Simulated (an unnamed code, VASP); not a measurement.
**KCd2P2: VASP beside the unnamed code**

The input INCAR:

```
ALGO     = Normal         # electronic algorithm
EDIFF    = 1E-7           # SCF threshold, eV
EDIFFG   = -0.01          # ionic threshold
ENCUT    = 500            # plane-wave cutoff, eV
GGA      = PE             # functional
GGA_COMPAT= False        
IBRION   = 2              # ionic algorithm
ISIF     = 3              # what is computed and relaxed
ISMEAR   = 0              # smearing method
LASPH    = True           # aspherical terms in the spheres
LCHARG   = False          # write CHGCAR
LREAL    = False          # projectors in reciprocal space
LWAVE    = False          # write WAVECAR
NELM     = 120            # most SCF steps
NELMIN   = 4            
NSW      = 100            # ionic steps
PREC     = Accurate       # precision mode
SIGMA    = 0.1            # smearing width, eV
```

The input KPOINTS:

```
k-points
0
Gamma
  10 10 10
```

Contents of POSCAR:

```
KCd2P2
1.0
    0.0000000000      3.5708008511      5.5217908956
    3.0833174309      0.0000000000      5.5217908956
    3.0833174309      3.5708008511      0.0000000000
K Cd P
1 2 2
Direct
    0.0000000000      0.0000000000      0.0000000000
    0.3710927739      0.3710927739      0.6289072261
    0.6289072261      0.6289072261      0.3710927739
    0.7500000000      0.7500000000      0.7500000000
    0.2500000000      0.2500000000      0.2500000000
```

Input for the unnamed code:

```yaml
crystal:
  lattice:
    - [0.0, 3.5708008511, 5.5217908956]
    - [3.0833174309, 0.0, 5.5217908956]
    - [3.0833174309, 3.5708008511, 0.0]
  atoms:
    - { symbol: K, position: [0.0, 0.0, 0.0] }
    - { symbol: Cd, position: [0.3710927739, 0.3710927739, 0.6289072261] }
    - { symbol: Cd, position: [0.6289072261, 0.6289072261, 0.3710927739] }
    - { symbol: P, position: [0.75, 0.75, 0.75] }
    - { symbol: P, position: [0.25, 0.25, 0.25] }
basis:
  ecutwfc: 420
kpoints:
  mp_grid: { grid: [10, 10, 10] }
hamiltonian:
  xc: pbe
scf:
  occupations: { method: gaussian, width: 0.1 }
output:
  forces: true
  stress: true
  eigenvalues: true
relax:
  adjacent_minimum: "off"
  f_tol: 0.01
  max_steps: 80
  cell: { stress_tol: 0.05 }
```

Change from the starting cell: species swapped into the SrFe2As2 type (Fmmm, No. 69).

Alike in both runs: task relaxation of cell and atoms; functional PBE; k mesh 10 × 10 × 10; occupations gaussian, width 0.1 eV; no spin polarisation.

|  | VASP | unnamed code |
| --- | --- | --- |
| version | VASP 6.6.1 | unnamed code |
| potentials or method | VASP PAW PBE potentials, release 64 (K_sv, Cd, P) | scalar-relativistic, plane waves, PAW |
| plane-wave cutoff (eV) | 500 | 420 |
| valence electrons in the cell | 43 | 59 |

The unnamed code gave:

| Item | Value |
| --- | --- |
| gap on the k mesh at the Fermi level, each at its own relaxed structure (eV) | none |
| relaxed volume (Å³/atom) | 24.80 |
| relaxed length of the cell vector where the two differ most in proportion (Å) | 6.148 |

Which values does VASP return?

gap on the k mesh at the Fermi level, each at its own relaxed structure (eV): none; relaxed volume (Å³/atom): 24.90; relaxed length of the cell vector where the two differ most in proportion (Å): 6.164.

A gap of «none» marks a metal or a gap that the smearing closes. VASP's potentials hold 43 valence electrons a cell and the unnamed code's 59, so a difference there can come from the potentials and not from the codes.

How long it took:

- unnamed code: 167 s of wall time on 1 thread of an Intel Xeon 6975P-C (Granite Rapids), started by `dft run input.yaml --threads 1 --pin off --max-ram 2560MiB --backend cpu --events-out ev --progress --plain --runs-dir out`.

Each run was timed once on a host shared with other jobs, which can slow it. The unnamed code's time covers its whole relaxation, of 8 steps. The unnamed code was a development build.
